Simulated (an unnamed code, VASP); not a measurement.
## One calculation of SnS3, two programs

```xyz
4
Lattice="-1.8365 1.8365 6.4992 1.8365 -1.8365 6.4992 1.8365 1.8365 -6.4992" Properties=species:S:1:pos:R:3 pbc="T T T"
Sn    0.0000    0.0000    0.0000
S     0.0000    1.8365    3.2496
S     1.8365    0.0000    3.2496
S     0.0000    0.0000    6.4992
```

Change from the starting cell: species swapped into the Ga3Hg type (I4/mmm, No. 139).

Alike in both runs: functional PBE; k mesh 18 × 18 × 18; occupations gaussian, width 0.1 eV; no spin polarisation.

The unnamed code relaxed the structure, and its values are those at the end. VASP's run is a single point on that final structure, the one shown.

```csv
,VASP,unnamed code
version,VASP 6.6.1,unnamed code
potentials or method,"VASP PAW PBE potentials, release 64 (Sn_d, S)","scalar-relativistic, plane waves, PAW"
plane-wave cutoff (eV),520,420
valence electrons in the cell,32,32
```

|  | VASP | unnamed code | unnamed code less VASP |
| --- | --- | --- | --- |
| gap on the k mesh at the Fermi level (eV) | none | none | - |
| pressure (GPa) | -0.1 | 0.0 | +0.09 |

A gap of «none» marks a metal or a gap that the smearing closes. The functional is the same, so the differences come from potentials, cutoffs and numerics.

How long it took:

|  | unnamed code | VASP |
| --- | --- | --- |
| wall time | 6.3 min | not given |
| run on | 1 thread | 1 core |
| processor | Intel Xeon at 2.5 GHz (Skylake/Cascade Lake) | Intel Xeon Platinum 8488C (Sapphire Rapids) |
| launch command | `dft run input.yaml --threads 1 --pin off --max-ram 2560MiB --backend cpu --events-out ev --progress --plain --runs-dir out` | `mpirun -np 1 vasp_std > vasp.out` |

Each run was timed once on a host shared with other jobs, which can slow it. The unnamed code's time covers its whole relaxation, of 4 steps. The unnamed code was a development build. These times show the scale of the cost.
